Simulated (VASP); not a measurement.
# WS2 (R3m) in VASP: a series of runs, part 2 of 2

VASP 6.6.1.

### 4 Single point, PBE+D3(BJ) (18.42 Å³/atom)

This run uses another cell than the first one, of 18.42 Å³/atom.

INCAR

```
SYSTEM = WS2
PREC = Accurate
ENCUT = 520
EDIFF = 1E-6
ISMEAR = 0
SIGMA = 0.02
LREAL = .False.
LASPH = .True.
NELM = 100
ALGO = Normal
ISIF = 2
LWAVE = .False.
LCHARG = .False.
GGA = PE
IVDW = 12
NBANDS = 20
```

KPOINTS

```
Automatic mesh
0
Gamma
  12 12 12
  0 0 0
```

POSCAR

```
WS2
1.0
    1.5873788984      0.9164736344      6.3300862186
   -1.5873788984      0.9164736344      6.3300862186
    0.0000000000     -1.8329472685      6.3300862187
W S
1 2
Direct
    0.0006689196      0.0006689196      0.0006689196
    0.2512582176      0.2512582176      0.2512582176
    0.4167728628      0.4167728628      0.4167728628
```

Potentials or basis: VASP PAW PBE potentials, release 64 (W_sv, S).

Command:

```bash
$ cat potpaw_PBE.64/W_sv/POTCAR potpaw_PBE.64/S/POTCAR > POTCAR
$ mpirun -np 1 vasp_std > vasp.out
```

OUTCAR:

```text
SYSTEM = WS2
   PREC = Accurate
   ENCUT = 520
   EDIFF = 1E-6
   ISMEAR = 0
   LREAL = .False.
   LASPH = .True.
   NELM = 100
   ISIF = 2
   GGA = PE
   IVDW = 12
 IVDW          = 12

 ion  position               nearest neighbor table
   1  0.001  0.001  0.001-   2 2.41   2 2.41   2 2.41   3 2.41   3 2.41   3 2.41
   2  0.251  0.251  0.251-   1 2.41   1 2.41   1 2.41
   3  0.417  0.417  0.417-   1 2.41   1 2.41   1 2.41

  LATTYP: Found a trigonal (rhomboedric) cell.
 ALAT       =     6.5901204256
 COS(alpha) =     0.8839608605

  Lattice vectors:

 A1 = (   1.5873788984,   0.9164736344,   6.3300862186)
 A2 = (  -1.5873788984,   0.9164736344,   6.3300862186)
 A3 = (   0.0000000000,  -1.8329472685,   6.3300862187)

Analysis of symmetry for initial positions (statically):
=====================================================================
 Subroutine PRICEL returns:
 Original cell was already a primitive cell.

 Routine SETGRP: Setting up the symmetry group for a
 trigonal (rhombohedral) supercell.

 Subroutine GETGRP returns: Found  6 space group operations
 (whereof  6 operations were pure point group operations)
 out of a pool of 12 trial point group operations.

The static configuration has the point symmetry C_3v.

Analysis of symmetry for dynamics (positions and initial velocities):
=====================================================================
 Subroutine PRICEL returns:
 Original cell was already a primitive cell.

 Routine SETGRP: Setting up the symmetry group for a
 trigonal (rhombohedral) supercell.

 Subroutine GETGRP returns: Found  6 space group operations
 (whereof  6 operations were pure point group operations)
 out of a pool of 12 trial point group operations.

The dynamic configuration has the point symmetry C_3v.

 Subroutine INISYM returns: Found  6 space group operations
 (whereof  6 operations are pure point group operations),
 and found     1 'primitive' translations

----------------------------------------------------------------------------------------

                                     Primitive cell

  volume of cell :      55.2537

  direct lattice vectors                    reciprocal lattice vectors
     1.587378898  0.916473634  6.330086219     0.314984658  0.181856477  0.052658577
    -1.587378898  0.916473634  6.330086219    -0.314984658  0.181856477  0.052658577
     0.000000000 -1.832947268  6.330086219     0.000000000 -0.363712955  0.052658577

  length of vectors
     6.590120426  6.590120426  6.590120426     0.367505155  0.367505155  0.367505155

  position of ions in fractional coordinates (direct lattice)
     0.000668920  0.000668920  0.000668920
     0.251258218  0.251258218  0.251258218
     0.416772863  0.416772863  0.416772863

  ion indices of the primitive-cell ions
   primitive index   ion index
                 1           1
                 2           2
                 3           3

----------------------------------------------------------------------------------------

 KPOINTS: Automatic mesh

Automatic generation of k-mesh.
 Grid dimensions read from file:
 generate k-points for:   12   12   12

 Generating k-lattice:

  Cartesian coordinates                     Fractional coordinates (reciprocal lattice)
     0.026248722  0.015154706  0.004388215     0.083333333  0.000000000 -0.000000000
    -0.026248722  0.015154706  0.004388215     0.000000000  0.083333333 -0.000000000
     0.000000000 -0.030309413  0.004388215    -0.000000000 -0.000000000  0.083333333

  Length of vectors
     0.030625430  0.030625430  0.030625430

  Shift w.r.t. Gamma in fractional coordinates (k-lattice)
     0.000000000  0.000000000  0.000000000

 Subroutine IBZKPT returns following result:
 ===========================================

 Found    189 irreducible k-points:

 Following reciprocal coordinates:
            Coordinates               Weight
  0.000000  0.000000  0.000000      1.000000
  0.083333  0.000000  0.000000      6.000000
  0.166667 -0.000000  0.000000      6.000000
  0.250000  0.000000  0.000000      6.000000
  0.333333  0.000000  0.000000      6.000000
  0.416667 -0.000000  0.000000      6.000000
[... 16 lines left out ...]
  0.500000  0.166667  0.000000     12.000000
 -0.416667  0.166667 -0.000000     12.000000
 [... further k-points ...]
   k-points           NKPTS =    189   k-points in BZ     NKDIM =    189   number of bands    NBANDS=     20
   number of dos      NEDOS =    301   number of ions     NIONS =      3
   total plane-waves  NPLWV = 125000
   dimension x,y,z NGX =    50 NGY =   50 NGZ =   50
   dimension x,y,z NGXF=   100 NGYF=  100 NGZF=  100
   ions per type =               1   2
   NGX,Y,Z   is equivalent  to a cutoff of  12.61, 12.61, 12.61 a.u.
   NGXF,Y,Z  is equivalent  to a cutoff of  25.23, 25.23, 25.23 a.u.
 SYSTEM =  WS2
   PREC   = accura    normal or accurate (medium, high low for compatibility)
   ISTART =      0    job   : 0-new  1-cont  2-samecut
   ICHARG =      2    charge: 1-file 2-atom 10-const
   ISPIN  =      1    spin polarized calculation?
   LNONCOLLINEAR =      F non collinear calculations
   LSORBIT =      F    spin-orbit coupling
   LASPH  =      T    aspherical Exc in radial PAW
   ENCUT  =  520.0 eV  38.22 Ry    6.18 a.u.  12.25 12.25 12.25*2*pi/ulx,y,z
   NELM   =    100;   NELMIN=  2; NELMDL= -5     # of ELM steps
   EDIFF  = 0.1E-05   stopping-criterion for ELM
   LREAL  =      F    real-space projection
   EDIFFG = 0.1E-04   stopping-criterion for IOM
   NSW    =      0    number of steps for IOM
   IBRION =     -1    ionic relax: 0-MD 1-quasi-New 2-CG
   NFREE  =      0    steps in history (QN), initial steepest desc. (CG)
   ISIF   =      2    stress and relaxation
   ISYM   =      2    0-nonsym 1-usesym 2-fastsym
   POTIM  = 0.5000    time-step for ionic-motion
   TEBEG  =    0.0;   TEEND  =   0.0 temperature during run
   PSTRESS=    0.0 pullay stress
   NELECT =      26.0000    total number of electrons
   NUPDOWN=      -1.0000    fix difference up-down
   EMIN   =  10.00;   EMAX   =-10.00  energy-range for DOS
   EFERMI =   0.00;   METHOD = LEGACY
   ISMEAR =     0;   SIGMA  =   0.02  broadening in eV -4-tet -1-fermi 0-gaus
   EFERMI_NEDOS =   21; number of points for ismear=-14 and -15
   IALGO  =     38    algorithm
   IMIX   =      4    mixing-type and parameters
     AMIX     =   0.40;   BMIX     =  1.00
     AMIX_MAG =   1.60;   BMIX_MAG =  1.00
  volume/ion in A,a.u.               =      18.42       124.29
  Fermi-wavevector in a.u.,A,eV,Ry     =   1.273343  2.406270 22.060525  1.621403
  Thomas-Fermi vector in A             =   2.406172
   LORBIT       =      0    0 simple, 1 ext, 2 COOP (PROOUT), +10 PAW based schemes
   GGA     = PE    functional components
   LHFCALC =     F    Hartree Fock is set to
   AEXX    =    0.0000 exact exchange contribution
   IVDW    =    12    specifies the selected vdW correction
   LEPSILON=     F    determine dielectric tensor
   LRPA    =     F    only Hartree local field effects (RPA)
 non-spin polarized calculation
 Gauss-broadening in eV      SIGMA  =   0.02
  energy-cutoff  :      520.00
  volume of cell :       55.25
 maximum number of plane-waves:      1505
 NGX is ok and might be reduce to    50

 number of electron      25.9999999 magnetization

 Free energy of the ion-electron system (eV)
  ---------------------------------------------------
  ext. energy  EPLUGINS =         0.00000000
  ---------------------------------------------------
  free energy    TOTEN  =       -23.64680476 eV

  energy without entropy =      -23.64680476  energy(sigma->0) =      -23.64680476

 E-fermi :   7.0410     XC(G=0): -10.7072

 val. band max:        6.9406717214   @ k =   0.5000   0.5000   0.5000
 cond. band min:       8.0919604180   @ k =  -0.1667   0.1667   0.0000
 fundamental gap:      1.1512886966
 Fermi energy:         7.0409952828

 k-point     1 :       0.0000    0.0000    0.0000
  band No.  band energies     occupation
      1     -67.6305      2.00000
      2     -31.8718      2.00000
      3     -31.7132      2.00000
      4     -31.7132      2.00000
      5      -8.4804      2.00000
      6      -6.6197      2.00000
[... 12 lines left out ...]
     19      14.8912      0.00000
[... 513 lines left out ...]
      4     -31.8055      2.00000
      5      -6.1360      2.00000
      6      -5.9076      2.00000
[... 12 lines left out ...]
     19      15.0926      0.00000
     20      15.4158      0.00000

 [... further k-points ...]

------------------------ aborting loop because EDIFF is reached ----------------------------------------

 Edisp (eV)   -1.23089

 E8    (eV) :    -0.5170

  FORCE on cell =-STRESS in cart. coord.  units (eV):
  Direction    XX          YY          ZZ          XY          YZ          ZX
  --------------------------------------------------------------------------------------
  -------------------------------------------------------------------------------------
  Total      -0.69958    -0.69958    -0.66209     0.00000     0.00000     0.00000
  in kB     -20.28555   -20.28555   -19.19834     0.00000     0.00000     0.00000
  external pressure =      -19.92 kB  Pullay stress =        0.00 kB

 VOLUME and BASIS-vectors are now :
 -----------------------------------------------------------------------------
  energy-cutoff  :      520.00
  volume of cell :       55.25
      direct lattice vectors                 reciprocal lattice vectors
     1.587378898  0.916473634  6.330086219     0.314984658  0.181856477  0.052658577
    -1.587378898  0.916473634  6.330086219    -0.314984658  0.181856477  0.052658577
     0.000000000 -1.832947268  6.330086219     0.000000000 -0.363712955  0.052658577

 POSITION                                       TOTAL-FORCE (eV/Angst)
 -----------------------------------------------------------------------------------
      0.00000      0.00000      0.01270         0.000000      0.000000      0.000066
      0.00000      0.00000      4.77146         0.000000     -0.000000     -0.003413
      0.00000      0.00000      7.91462         0.000000      0.000000      0.003348
 -----------------------------------------------------------------------------------
    total drift:                                0.000000      0.000000      0.000094

  FREE ENERGIE OF THE ION-ELECTRON SYSTEM (eV)
  ---------------------------------------------------
  free  energy   TOTEN  =       -24.8776927738 eV

  energy  without entropy=      -24.8776927738  energy(sigma->0) =      -24.87769277
```

OSZICAR:

```text
N       E                     dE             d eps       ncg     rms          rms(c)
DAV:   1     0.199030043732E+03    0.19903E+03   -0.13015E+04  7560   0.129E+03
DAV:   2    -0.146783013861E+02   -0.21371E+03   -0.20691E+03  8824   0.340E+02
DAV:   3    -0.248695062417E+02   -0.10191E+02   -0.10084E+02  9528   0.704E+01
DAV:   4    -0.250211602400E+02   -0.15165E+00   -0.15154E+00  9196   0.924E+00
DAV:   5    -0.250238759669E+02   -0.27157E-02   -0.27156E-02  9464   0.129E+00    0.264E+01
DAV:   6    -0.238341102875E+02    0.11898E+01   -0.64940E+00  8332   0.171E+01    0.108E+01
DAV:   7    -0.236963828647E+02    0.13773E+00   -0.14301E+00  7924   0.677E+00    0.560E+00
DAV:   8    -0.236476574560E+02    0.48725E-01   -0.26361E-01  8760   0.346E+00    0.123E+00
DAV:   9    -0.236470423488E+02    0.61511E-03   -0.11268E-02  9548   0.740E-01    0.544E-01
DAV:  10    -0.236468269436E+02    0.21541E-03   -0.42766E-03  8844   0.450E-01    0.717E-02
DAV:  11    -0.236467826994E+02    0.44244E-04   -0.60023E-04  8524   0.162E-01    0.586E-02
DAV:  12    -0.236468013592E+02   -0.18660E-04   -0.90489E-05  8612   0.713E-02    0.152E-02
DAV:  13    -0.236468047914E+02   -0.34323E-05   -0.17290E-05  8816   0.300E-02    0.581E-03
DAV:  14    -0.236468047587E+02    0.32705E-07   -0.12978E-06  6300   0.729E-03
   1 F= -.24877693E+02 E0= -.24877693E+02  d E =-.771214E-16
```

stdout:

```text
POSCAR found type information on POSCAR W S
 POSCAR found :  2 types and       3 ions
 scaLAPACK will be used
 LDA part: xc-table for (Slater+PW92), standard interpolation
 POSCAR, INCAR and KPOINTS ok, starting setup
 FFT: planning ... GRIDC
 FFT: planning ... GRID_SOFT
 FFT: planning ... GRID
 WAVECAR not read
 entering main loop
```

It took 13 min on 1 thread of Oxide Virtual Turin-like, shared host; peak memory 0.44 GiB.

What came out:

* Free energy: -24.8777 eV
* Pressure: -2.0 GPa
* Largest force: 0.003 eV/Å
* Band gap on the k mesh: 1.15 eV (least direct gap 1.86 eV)
* Dispersion energy per atom: -0.410 eV

Forces in eV/Å, atoms in the order of the input:
```
W    0.000  0.000  0.000
S    0.000  0.000 -0.003
S    0.000  0.000  0.003
```

Caveat: spin-orbit coupling is left out, which moves the levels of the heavy elements. A k mesh can miss the band edges.

### 5 Overview

```csv
cell,gap on the mesh (eV),pressure (GPa)
"a = 6.179 Å, angles 29.5°, 3 atoms, atomic positions A",0.82,1.7
"a = 6.446 Å, angles 28.4°, 3 atoms, atomic positions B",1.04,-1.2
"a = 6.590 Å, angles 27.9°, 3 atoms, atomic positions C",1.15,-2.0
```

Alike in all rows: task single point; level PBE+D3(BJ); potentials or basis VASP PAW PBE potentials, release 64 (W_sv, S); no spin polarisation; k mesh 12 × 12 × 12; cutoff (eV) 520; smearing gaussian 0.02 eV.

Caveats: spin-orbit coupling is left out, which moves the levels of the heavy elements.

Absolute energies hang on the potentials; compare differences alone.
